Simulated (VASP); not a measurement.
Runs of VASP 6.6.1 on AlNi3. The structure is that of space group Fm-3m (No. 225), or close to it. The cells are those of the table. 

| fixed moment (μB) | cell | pressure (GPa) | moment (μB) |
| --- | --- | --- | --- |
| 1.875 | a = 3.754 Å, angles 60.0°, 4 atoms | 60.1 | 1.87 |
| 1.875 | a = 3.929 Å, angles 60.0°, 4 atoms | (a) | 1.88 |
| 2.625 | a = 3.929 Å, angles 60.0°, 4 atoms | 18.6 | 2.63 |
| 2.25 | a = 4.238 Å, angles 60.0°, 4 atoms | -17.4 | 2.25 |
| 3.0 | a = 3.843 Å, angles 60.0°, 4 atoms | 39.1 | 3.00 |
| 0.75 | a = 3.843 Å, angles 60.0°, 4 atoms | 31.3 | 0.75 |
| 1.5 | a = 4.238 Å, angles 60.0°, 4 atoms | (b) | 1.50 |

Alike in all rows: task single point; level PBE; potentials or basis VASP PAW PBE potentials, release 64 (Al, Ni); spin collinear, ferromagnetic start; k mesh 14 × 14 × 14; cutoff (eV) 520; smearing gaussian 0.15 eV.

Task: Fill in the values left out.

Result: (a) 15.9; (b) -18.6.

Caveats: the total moment is fixed, so each spin has its own Fermi level and the state may be an excited one; the cell stands under pressure (at least some runs); the cell stands under tension (at least some runs).

Cost: 7 timed runs behind this (PBE single point; inputs of 4 atoms) needed 95 s to 7.7 min of wall time each (median 2.1 min), on one MPI rank of various AMD EPYC and Intel Xeon processors. Launch command: `mpirun -np 1 vasp_std > vasp.out`. The hosts were shared with other jobs, which can slow a run.
